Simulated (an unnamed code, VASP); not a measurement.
## One calculation of LiNbO3, two programs

The input INCAR:

```
ALGO     = Normal         # electronic algorithm
EDIFF    = 1E-6           # SCF threshold, eV
EDIFFG   = -0.04          # ionic threshold
ENCUT    = 600            # plane-wave cutoff, eV
GGA      = PE             # functional
IBRION   = 2              # ionic algorithm
ISIF     = 3              # what is computed and relaxed
ISMEAR   = 0              # smearing method
LASPH    = T              # aspherical terms in the spheres
LCHARG   = F              # write CHGCAR
LREAL    = F              # projectors in reciprocal space
LWAVE    = F              # write WAVECAR
NELM     = 60             # most SCF steps
NSW      = 90             # ionic steps
PREC     = Accurate       # precision mode
SIGMA    = 0.1            # smearing width, eV
```

The input KPOINTS:

```
k-points
0
Gamma
  6 6 4
```

Contents of POSCAR:

```
LiNbO3
1.0
    3.3312207500      0.0000000000      0.0000000000
   -1.6656103800      2.8849218000      0.0000000000
    0.0000000000      0.0000000000      5.8716889900
Li Nb O
1 1 3
Direct
    0.0000000000      0.0000000000      0.0000000000
    0.0000000000      0.0000000000      0.5000000000
    0.5000000000      0.0000000000      0.5000000000
    0.0000000000      0.5000000000      0.5000000000
    0.5000000000      0.5000000000      0.5000000000
```

Input for the unnamed code:

```yaml
crystal:
  lattice:
    - [3.33122075, 0.0, 0.0]
    - [-1.66561038, 2.8849218, 0.0]
    - [0.0, 0.0, 5.87168899]
  atoms:
    - { symbol: Li, position: [0.0, 0.0, 0.0] }
    - { symbol: Nb, position: [0.0, 0.0, 0.5] }
    - { symbol: O, position: [0.5, 0.0, 0.5] }
    - { symbol: O, position: [0.0, 0.5, 0.5] }
    - { symbol: O, position: [0.5, 0.5, 0.5] }
basis:
  ecutwfc: 420
kpoints:
  mp_grid: { grid: [6, 6, 4] }
hamiltonian:
  xc: pbe
scf:
  occupations: { method: gaussian, width: 0.1 }
  lower_state_search: "off"
output:
  forces: true
  stress: true
  eigenvalues: true
relax:
  adjacent_minimum: "off"
  f_tol: 0.04
  max_steps: 70
  cell: { stress_tol: 0.4 }
```

Alike in both runs: task relaxation of cell and atoms; functional PBE; k mesh 6 × 6 × 4; occupations gaussian, width 0.1 eV; no spin polarisation.

|  | VASP | unnamed code |
| --- | --- | --- |
| version | VASP 6.6.1 | unnamed code |
| potentials or method | VASP PAW PBE potentials, release 64 (Li_sv, Nb_sv, O), cutoff 600 eV | scalar-relativistic, plane waves, PAW |
| valence electrons in the cell | 34 | 34 |

|  | VASP | unnamed code | unnamed code less VASP |
| --- | --- | --- | --- |
| gap on the k mesh at the Fermi level, each at its own relaxed structure (eV) | none | none | - |
| relaxed volume (Å³/atom) | 16.74 | 17.14 | +0.408 |
| relaxed cell length with the largest relative difference (Å) | 4.157 | 4.193 | +0.0361 |

A gap of «none» marks a metal or a gap that the smearing closes.

The k mesh is coarse, so the values compare programs but aren't converged. Noted on VASP's run: the cutoff is short for stress, so the pressure is rough; the volume moved by over 15 %.

Time and hardware:

|  | unnamed code | VASP |
| --- | --- | --- |
| wall time | 25 s | not given |
| run on | 1 thread | 1 core |
| processor | Arm Neoverse V2 | Intel Xeon 6975P-C (Granite Rapids) |
| launch command | `dft run input.yaml --threads 1 --pin off --max-ram 2560MiB --backend cpu --events-out ev --progress --plain --runs-dir out` | `mpirun -np 1 vasp_std > vasp.out` |

Each run was timed once on a shared host, so it is rough. The unnamed code's time covers its whole relaxation, of 14 steps. The unnamed code was a development build.
